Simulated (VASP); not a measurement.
Input of a VASP 6.6.1 run:

File INCAR:

```
  ALGO = Normal
  EDIFF = 1E-8
  ENCUT = 520
  GGA = PE
  ISIF = 2
  ISMEAR = -1
  KPAR = 4
  LASPH = T
  LCHARG = F
  LEFG = T
  LREAL = F
  LWAVE = F
  NBANDS = 21
  NELM = 100
  PREC = Accurate
  SIGMA = 0.05
```

File KPOINTS:

```
k-points
0
Gamma
  15 15 15
```

The input POSCAR:

```
Sn
1.0
   -2.8933175000      2.9092240000      1.5906500000
    2.9092240000     -2.8933175000      1.5906500000
    2.9224760000      2.9224760000     -1.5614915000
Sn
2
Direct
    0.0000000000      0.0000000000      0.0000000000
    0.7500000000      0.2500000000      0.5000000000
```

Potentials or basis: VASP PAW PBE potentials, release 64 (Sn_d).

Command:

```sh
$ cat potpaw_PBE.64/Sn_d/POTCAR > POTCAR
$ mpirun -np 4 vasp_std > vasp.out
```

Task: Predict the band gap on the k mesh.

Result: Zero (bands 14 and 15 overlap by 4.36 eV).

Task: What does it give for the largest force?

Result: 0.033 eV/Å.

Forces in eV/Å, atoms in the order of the input:
```
Sn  -0.023  0.023  0.000
Sn   0.023 -0.023  0.000
```

Caveat: the cell differs from its parent crystal (equal xy, yz and zx shear strains of +1 %); without QUAD_EFG the Cq values of the log hold for a quadrupole moment of 1 mb, not for the nuclei; spin-orbit coupling is left out, which moves the levels of the heavy elements.

The VASP run behind this (2 atoms in its input) needed 3.2 min of wall time on 4 MPI ranks of Intel Xeon Platinum 8488C (Sapphire Rapids). The host was shared with other jobs, which can slow a run.
